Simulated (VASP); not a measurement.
# MoW2C4 (P-6m2) in VASP: notebook

MoW2C4 is run at these levels: r2SCAN, PBE; tasks: single point, relaxation of cell and atoms.

Everything below comes from runs of VASP 6.6.1. Logs are shortened: lines on timing, memory, paths and dates and some standing lists are left out, and cuts for length are marked.

## (1) The cell of the first run

The structure is hexagonal, space group P-6m2 (No. 187). Conventional cell: a = 2.784 Å, b = 2.784 Å, c = 10.720 Å, α = 90.00°, β = 90.00°, γ = 120.00°. Mo (site symmetry -6m2) has 6 C at 2.17 Å and 6 Mo at 2.78 Å and 2 W at 2.86 Å within 2.9 Å. Within 3.0 Å of W (site symmetry 3m) lie 9 C at 2.13 to 2.98 Å and 6 W at 2.78 Å and 1 Mo at 2.86 Å. C (site symmetry -6m2) has 3 C at 1.61 Å within 2.1 Å. Within 2.1 Å of C (site symmetry -6m2) lie 3 C at 1.61 Å. C (site symmetry 3m) has 3 W at 2.13 Å and 3 Mo at 2.17 Å and 6 C at 2.78 Å within 2.8 Å.

## (2) Single point, r2SCAN

The input, POSCAR:

```
MoW2C4
1.0
    2.7840874273      0.0000000000      0.0000000000
   -1.3920437136      2.4110904384      0.0000000000
    0.0000000000      0.0000000000     10.7204315845
Mo W C
1 2 4
Direct
    0.0000000000      0.0000000000      0.0000000000
    0.0000000000      0.0000000000      0.2664255681
    0.0000000000      0.0000000000      0.7335744319
    0.3333333333      0.6666666667      0.5000000000
    0.6666666667      0.3333333333      0.5000000000
    0.3333333333      0.6666666667      0.1362383444
    0.3333333333      0.6666666667      0.8637616556
```

The input, INCAR.step1:

```
PREC = Accurate
ENCUT = 660
ISMEAR = 0
SIGMA = 0.1
LREAL = F
LASPH = T
NELM = 120
NBANDS = 38
GGA = PE
ALGO = Normal
EDIFF = 1E-5
LWAVE = T
LCHARG = F
GGA_COMPAT = F
```

The input, INCAR.step2:

```
PREC = Accurate
ENCUT = 660
EDIFF = 1E-6
ISMEAR = 0
SIGMA = 0.1
LREAL = F
LASPH = T
NELM = 120
ALGO = Normal
ISIF = 2
LWAVE = F
LCHARG = F
METAGGA = R2SCAN
LMIXTAU = T
NBANDS = 38
ISTART = 1
GGA_COMPAT = F
```

The input, KPOINTS:

```
Automatic mesh
0
Gamma
  12 12 4
```

Potentials or basis: VASP PAW PBE potentials, release 64 (Mo_sv, W_sv, C).

Command:

```bash
cat potpaw_PBE.64/Mo_sv/POTCAR potpaw_PBE.64/W_sv/POTCAR potpaw_PBE.64/C/POTCAR > POTCAR
cp INCAR.step1 INCAR
mpirun -np 1 vasp_std > vasp.out
cp INCAR.step2 INCAR
mpirun -np 1 vasp_std > vasp.out
```

OUTCAR:

```text
PREC = Accurate
   ENCUT = 660
   EDIFF = 1E-6
   ISMEAR = 0
   LREAL = F
   LASPH = T
   NELM = 120
   ISIF = 2
   METAGGA = R2SCAN
   ISTART = 1

 ion  position               nearest neighbor table
   1  0.000  0.000  0.000-   6 2.17   7 2.17   6 2.17   7 2.17   6 2.17   7 2.17   2 2.86   3 2.86

   2  0.000  0.000  0.266-   6 2.13   6 2.13   6 2.13   1 2.86
   3  0.000  0.000  0.734-   7 2.13   7 2.13   7 2.13   1 2.86
   4  0.333  0.667  0.500-   5 1.61   5 1.61   5 1.61
   5  0.667  0.333  0.500-   4 1.61   4 1.61   4 1.61
   6  0.333  0.667  0.136-   2 2.13   2 2.13   2 2.13   1 2.17   1 2.17   1 2.17
   7  0.333  0.667  0.864-   3 2.13   3 2.13   3 2.13   1 2.17   1 2.17   1 2.17

  LATTYP: Found a hexagonal cell.
 ALAT       =     2.7840874273
 C/A-ratio  =     3.8506088133

  Lattice vectors:

 A1 = (   2.7840874273,   0.0000000000,   0.0000000000)
 A2 = (  -1.3920437136,   2.4110904384,   0.0000000000)
 A3 = (   0.0000000000,   0.0000000000,  10.7204315845)

Analysis of symmetry for initial positions (statically):
=====================================================================
 Subroutine PRICEL returns:
 Original cell was already a primitive cell.

 Routine SETGRP: Setting up the symmetry group for a
 hexagonal supercell.

 Subroutine GETGRP returns: Found 12 space group operations
 (whereof 12 operations were pure point group operations)
 out of a pool of 24 trial point group operations.

The static configuration has the point symmetry D_3h.

Analysis of symmetry for dynamics (positions and initial velocities):
=====================================================================
 Subroutine PRICEL returns:
 Original cell was already a primitive cell.

 Routine SETGRP: Setting up the symmetry group for a
 hexagonal supercell.

 Subroutine GETGRP returns: Found 12 space group operations
 (whereof 12 operations were pure point group operations)
 out of a pool of 24 trial point group operations.

The dynamic configuration has the point symmetry D_3h.

 Subroutine INISYM returns: Found 12 space group operations
 (whereof 12 operations are pure point group operations),
 and found     1 'primitive' translations

----------------------------------------------------------------------------------------

                                     Primitive cell

  volume of cell :      71.9629

  direct lattice vectors                    reciprocal lattice vectors
     2.784087427  0.000000000  0.000000000     0.359184123  0.207375050  0.000000000
    -1.392043714  2.411090438  0.000000000     0.000000000  0.414750100  0.000000000
     0.000000000  0.000000000 10.720431584     0.000000000  0.000000000  0.093279827

  length of vectors
     2.784087427  2.784087427 10.720431584     0.414750100  0.414750100  0.093279827

  position of ions in fractional coordinates (direct lattice)
     0.000000000  0.000000000  0.000000000
     0.000000000  0.000000000  0.266425568
     0.000000000  0.000000000  0.733574432
     0.333333333  0.666666667  0.500000000
     0.666666667  0.333333333  0.500000000
     0.333333333  0.666666667  0.136238344
     0.333333333  0.666666667  0.863761656

  ion indices of the primitive-cell ions
   primitive index   ion index
                 1           1
                 2           2
                 3           3
                 4           4
                 5           5
                 6           6
                 7           7

----------------------------------------------------------------------------------------

 KPOINTS: Automatic mesh

Automatic generation of k-mesh.
 Grid dimensions read from file:
 generate k-points for:   12   12    4

 Generating k-lattice:

  Cartesian coordinates                     Fractional coordinates (reciprocal lattice)
     0.029932010  0.017281254  0.000000000     0.083333333  0.000000000  0.000000000
     0.000000000  0.034562508  0.000000000     0.000000000  0.083333333  0.000000000
     0.000000000  0.000000000  0.023319957     0.000000000  0.000000000  0.250000000

  Length of vectors
     0.034562508  0.034562508  0.023319957

  Shift w.r.t. Gamma in fractional coordinates (k-lattice)
     0.000000000  0.000000000  0.000000000

 Subroutine IBZKPT returns following result:
 ===========================================

 Found     57 irreducible k-points:

 Following reciprocal coordinates:
            Coordinates               Weight
  0.000000  0.000000  0.000000      1.000000
  0.083333  0.000000  0.000000      6.000000
  0.166667 -0.000000  0.000000      6.000000
  0.250000  0.000000  0.000000      6.000000
  0.333333 -0.000000  0.000000      6.000000
  0.416667 -0.000000  0.000000      6.000000
[... 16 lines left out ...]
  0.250000  0.000000  0.250000     12.000000
  0.333333 -0.000000  0.250000     12.000000
 [... further k-points ...]
   k-points           NKPTS =     57   k-points in BZ     NKDIM =     57   number of bands    NBANDS=     38
   number of dos      NEDOS =    301   number of ions     NIONS =      7
   total plane-waves  NPLWV =  51840
   dimension x,y,z NGX =    24 NGY =   24 NGZ =   90
   dimension x,y,z NGXF=    48 NGYF=   48 NGZF=  180
   ions per type =               1   2   4
   NGX,Y,Z   is equivalent  to a cutoff of  14.33, 14.33, 13.96 a.u.
   NGXF,Y,Z  is equivalent  to a cutoff of  28.66, 28.66, 27.91 a.u.
 SYSTEM =  unknown system
   PREC   = accura    normal or accurate (medium, high low for compatibility)
   ISTART =      1    job   : 0-new  1-cont  2-samecut
   ICHARG =      0    charge: 1-file 2-atom 10-const
   ISPIN  =      1    spin polarized calculation?
   LNONCOLLINEAR =      F non collinear calculations
   LSORBIT =      F    spin-orbit coupling
   LASPH  =      T    aspherical Exc in radial PAW
   ENCUT  =  660.0 eV  48.51 Ry    6.96 a.u.   5.83  5.83 22.46*2*pi/ulx,y,z
   NELM   =    120;   NELMIN=  2; NELMDL=  0     # of ELM steps
   EDIFF  = 0.1E-05   stopping-criterion for ELM
   LREAL  =      F    real-space projection
   EDIFFG = 0.1E-04   stopping-criterion for IOM
   NSW    =      0    number of steps for IOM
   IBRION =     -1    ionic relax: 0-MD 1-quasi-New 2-CG
   NFREE  =      0    steps in history (QN), initial steepest desc. (CG)
   ISIF   =      2    stress and relaxation
   ISYM   =      2    0-nonsym 1-usesym 2-fastsym
   POTIM  = 0.5000    time-step for ionic-motion
   TEBEG  =    0.0;   TEEND  =   0.0 temperature during run
   PSTRESS=    0.0 pullay stress
   NELECT =      58.0000    total number of electrons
   NUPDOWN=      -1.0000    fix difference up-down
   EMIN   =  10.00;   EMAX   =-10.00  energy-range for DOS
   EFERMI =   0.00;   METHOD = LEGACY
   ISMEAR =     0;   SIGMA  =   0.10  broadening in eV -4-tet -1-fermi 0-gaus
   EFERMI_NEDOS =   21; number of points for ismear=-14 and -15
   IALGO  =     38    algorithm
   IMIX   =      4    mixing-type and parameters
     AMIX     =   0.40;   BMIX     =  1.00
     AMIX_MAG =   1.60;   BMIX_MAG =  1.00
  volume/ion in A,a.u.               =      10.28        69.38
  Fermi-wavevector in a.u.,A,eV,Ry     =   1.523519  2.879034 31.580632  2.321111
  Thomas-Fermi vector in A             =   2.631951
   LORBIT       =      0    0 simple, 1 ext, 2 COOP (PROOUT), +10 PAW based schemes
   METAGGA = R2SCAN    functional components
   LHFCALC =     F    Hartree Fock is set to
   AEXX    =    0.0000 exact exchange contribution
   IVDW    =     0    specifies the selected vdW correction
   LEPSILON=     F    determine dielectric tensor
   LRPA    =     F    only Hartree local field effects (RPA)
 non-spin polarized calculation
 Gauss-broadening in eV      SIGMA  =   0.10
  energy-cutoff  :      660.00
  volume of cell :       71.96
 maximum number of plane-waves:      2794
 NGX is ok and might be reduce to    24

 number of electron      57.9999998 magnetization

 Free energy of the ion-electron system (eV)
  ---------------------------------------------------
  ext. energy  EPLUGINS =         0.00000000
  ---------------------------------------------------
  free energy    TOTEN  =      -163.98258639 eV

  energy without entropy =     -163.96955851  energy(sigma->0) =     -163.97607245

 E-fermi :  11.1359     XC(G=0): -14.4043

 val. band max:       11.1357070977   @ k =   0.1667  -0.0000   0.5000
 cond. band min:      11.1400835678   @ k =   0.1667  -0.0000   0.2500
 fundamental gap:      0.0043764701
 Fermi energy:        11.1359091696

 k-point     1 :       0.0000    0.0000    0.0000
  band No.  band energies     occupation
      1     -64.9283      2.00000
      2     -64.9283      2.00000
      3     -52.2814      2.00000
      4     -28.8564      2.00000
      5     -28.8333      2.00000
      6     -27.8767      2.00000
[... 30 lines left out ...]
     37      14.5958      0.00000
     38      15.3737      0.00000

 k-point     2 :       0.0833    0.0000    0.0000
  band No.  band energies     occupation
      1     -64.9209      2.00000
      2     -64.9209      2.00000
      3     -52.2677      2.00000
      4     -28.8423      2.00000
      5     -28.8196      2.00000
      6     -27.9644      2.00000
[... 30 lines left out ...]
     37      14.8580      0.00000
     38      15.7684      0.00000

 k-point     3 :       0.1667   -0.0000    0.0000
  band No.  band energies     occupation
      1     -64.9006      2.00000
      2     -64.9006      2.00000
      3     -52.2300      2.00000
      4     -28.8037      2.00000
      5     -28.7819      2.00000
      6     -28.1992      2.00000
[... 30 lines left out ...]
     37      14.6501      0.00000
     38      15.6347      0.00000

 k-point     4 :       0.2500    0.0000    0.0000
  band No.  band energies     occupation
      1     -64.8727      2.00000
      2     -64.8727      2.00000
      3     -52.1782      2.00000
      4     -28.7516      2.00000
      5     -28.7312      2.00000
      6     -28.5082      2.00000
[... 30 lines left out ...]
     37      14.7219      0.00000
     38      14.8282      0.00000
[... 703 lines left out ...]
      4     -28.8042      2.00000
      5     -28.7814      2.00000
      6     -28.1991      2.00000
[... 30 lines left out ...]
     37      15.0940      0.00000
     38      15.6730      0.00000

 k-point    23 :       0.2500    0.0000    0.2500
  band No.  band energies     occupation
      1     -64.8727      2.00000
      2     -64.8727      2.00000
      3     -52.1782      2.00000
      4     -28.7520      2.00000
      5     -28.7308      2.00000
      6     -28.5082      2.00000
[... 30 lines left out ...]
     37      14.4806      0.00000
     38      15.3039      0.00000

 k-point    24 :       0.3333   -0.0000    0.2500
  band No.  band energies     occupation
      1     -64.8447      2.00000
      2     -64.8447      2.00000
      3     -52.1257      2.00000
      4     -28.8148      2.00000
      5     -28.8144      2.00000
      6     -28.6904      2.00000
[... 30 lines left out ...]
     37      14.5616      0.00000
     38      15.1527      0.00000

 [... further k-points ...]

------------------------ aborting loop because EDIFF is reached ----------------------------------------

  FORCE on cell =-STRESS in cart. coord.  units (eV):
  Direction    XX          YY          ZZ          XY          YZ          ZX
  --------------------------------------------------------------------------------------
  -------------------------------------------------------------------------------------
  Total       -1.0899808     -1.0899808     -0.8639509     -0.0000000      0.0000000      0.0000000
  in kB      -24.2672625    -24.2672625    -19.2349467     -0.0000000      0.0000000      0.0000000
  external PRESSURE =     -22.5898239 kB  Pullay stress =       0.0000000 kB

 VOLUME and BASIS-vectors are now :
 -----------------------------------------------------------------------------
  energy-cutoff  :      660.00
  volume of cell :       71.96
      direct lattice vectors                 reciprocal lattice vectors
     2.784087427  0.000000000  0.000000000     0.359184123  0.207375050  0.000000000
    -1.392043714  2.411090438  0.000000000     0.000000000  0.414750100  0.000000000
     0.000000000  0.000000000 10.720431584     0.000000000  0.000000000  0.093279827

 POSITION                                       TOTAL-FORCE (eV/Angst)
 -----------------------------------------------------------------------------------
      0.00000      0.00000      0.00000        -0.000000     -0.000000      0.000000
      0.00000      0.00000      2.85620        -0.000000     -0.000000     -0.111802
      0.00000      0.00000      7.86423         0.000000      0.000000      0.111802
     -0.00000      1.60739      5.36022         0.000000     -0.000000      0.000000
      1.39204      0.80370      5.36022        -0.000000      0.000000      0.000000
     -0.00000      1.60739      1.46053        -0.000000     -0.000000      0.052784
     -0.00000      1.60739      9.25990         0.000000     -0.000000     -0.052784
 -----------------------------------------------------------------------------------
    total drift:                               -0.000000      0.000000     -0.000000

  FREE ENERGIE OF THE ION-ELECTRON SYSTEM (eV)
  ---------------------------------------------------
  free  energy   TOTEN  =      -163.9825863899 eV

  energy  without entropy=     -163.9695585114  energy(sigma->0) =     -163.97607245
```

Run time: 18 min. Hardware: 1 thread of Oxide Virtual Turin-like, shared host; peak memory 0.34 GiB.

What came out:

- Free energy: -163.9826 eV
- Pressure: -2.3 GPa
- Largest force: 0.112 eV/Å
- Band gap on the k mesh: zero (bands 29 and 30 overlap by 0.88 eV)

Forces in eV/Å, atoms in the order of the input:
```
Mo   0.000  0.000  0.000
W    0.000  0.000 -0.112
W    0.000  0.000  0.112
C    0.000  0.000  0.000
C    0.000  0.000  0.000
C    0.000  0.000  0.053
C    0.000  0.000 -0.053
```

Stress tensor (GPa, compression positive):
```
-2.43  0.00  0.00
 0.00 -2.43  0.00
 0.00  0.00 -1.92
```

Caveat: the PAW data sets were made with another functional, which shifts forces and pressure a little; spin-orbit coupling is left out, which moves the levels of the heavy elements.

## (3) Relaxation of cell and atoms, PBE

This run uses another cell than the first one, of 10.24 Å³/atom.

The input, INCAR:

```
ALGO = Normal
EDIFF = 1E-7
EDIFFG = -0.01
ENCUT = 600
GGA = PE
GGA_COMPAT = F
IBRION = 2
ISIF = 3
ISMEAR = 0
LASPH = T
LCHARG = F
LREAL = F
LWAVE = F
NELM = 120
NELMIN = 4
NSW = 100
PREC = Accurate
SIGMA = 0.1
```

The input, KPOINTS:

```
k-points
0
Gamma
  12 12 4
```

The input, POSCAR:

```
MoW2C4
1.0
    2.7891372489      0.0000000000      0.0000000000
   -1.3945686244      2.4154637122      0.0000000000
    0.0000000000      0.0000000000     10.6354428065
Mo W C
1 2 4
Direct
    0.0000000000      0.0000000000      0.0000000000
    0.0000000000      0.0000000000      0.2681618694
    0.0000000000      0.0000000000      0.7318381306
    0.3333333333      0.6666666667      0.5000000000
    0.6666666667      0.3333333333      0.5000000000
    0.3333333333      0.6666666667      0.1376436780
    0.3333333333      0.6666666667      0.8623563220
```

Potentials or basis: VASP PAW PBE potentials, release 64 (Mo_sv, W_sv, C).

Command:

```bash
cat potpaw_PBE.64/Mo_sv/POTCAR potpaw_PBE.64/W_sv/POTCAR potpaw_PBE.64/C/POTCAR > POTCAR
mpirun -np 1 vasp_std > vasp.out
```

It took 32 min on 1 thread of Oxide Virtual Turin-like, shared host; peak memory 0.32 GiB.

It converged, with:

| Quantity | Value |
| --- | --- |
| Free energy | -69.3444 eV |
| Relaxed volume | 10.30 Å³/atom |
| Relaxed cell | a = 2.786 Å, b = 2.786 Å, c = 10.724 Å, α = 90.00°, β = 90.00°, γ = 120.00° |
| Space group after relaxing (to 0.1 Å) | P-6m2 (No. 187) |
| Energy gained by relaxing | 0.5 meV/atom |
| Ionic steps | 11 |
| Pressure after relaxing | 0.0 GPa |
| Largest force after relaxing | 0.004 eV/Å |
| Band gap on the k mesh | zero (bands 29 and 30 overlap by 0.92 eV) |

Forces on the atoms (eV/Å):
```
Mo   0.000  0.000  0.000
W    0.000  0.000 -0.003
W    0.000  0.000  0.003
C    0.000  0.000  0.000
C    0.000  0.000  0.000
C    0.000  0.000  0.004
C    0.000  0.000 -0.004
```

The path:
```tsv
step	energy change (eV)	largest force (eV/Å)	pressure (GPa)	volume (Å³)
1	0.0000	0.1358	0.28	71.65
2	-0.0004	0.2316	-0.70	71.84
3	-0.0015	0.0933	-0.26	71.75
4	-0.0020	0.0565	0.64	71.63
5	-0.0020	0.0617	0.51	71.65
6	-0.0026	0.0511	0.43	71.72
7	-0.0035	0.0199	0.18	71.92
8	-0.0029	0.0496	-0.27	72.34
9	-0.0037	0.0209	0.03	72.06
10	-0.0037	0.0203	0.04	72.05
11	-0.0037	0.0045	-0.01	72.07
```

Final structure:
```
CELL_PARAMETERS angstrom
2.78578 0.00000 0.00000
-1.39289 2.41255 0.00000
0.00000 0.00000 10.72396
ATOMIC_POSITIONS crystal
Mo 0.00000 0.00000 0.00000
W 0.00000 0.00000 0.26654
W 0.00000 0.00000 0.73346
C 0.33333 0.66667 0.50000
C 0.66667 0.33333 0.50000
C 0.33333 0.66667 0.13618
C 0.33333 0.66667 0.86382
```

Levels at points of the mesh, in eV from the Fermi level:
```tsv
k point	band 25	band 26	band 27	band 28	band 29	band 30	band 31	band 32	band 33	band 34
(0.00, 0.00, 0.00)	-2.55	-0.92	-0.92	-0.16	-0.16	0.27	0.38	1.36	1.36	1.43
(0.50, 0.00, 0.00)	-2.78	-2.31	-1.64	-1.36	0.64	1.50	1.60	2.42	3.24	3.29
(0.00, 0.00, 0.50)	-2.54	-0.94	-0.94	-0.14	-0.14	0.04	0.68	1.42	1.45	1.45
(0.50, 0.00, 0.50)	-3.03	-2.35	-1.77	-0.66	0.37	1.50	1.61	2.37	2.83	3.24
```

Caveat: spin-orbit coupling is left out, which moves the levels of the heavy elements.

The gap in the log of VASP goes by the Fermi energy; the results here count the filled bands.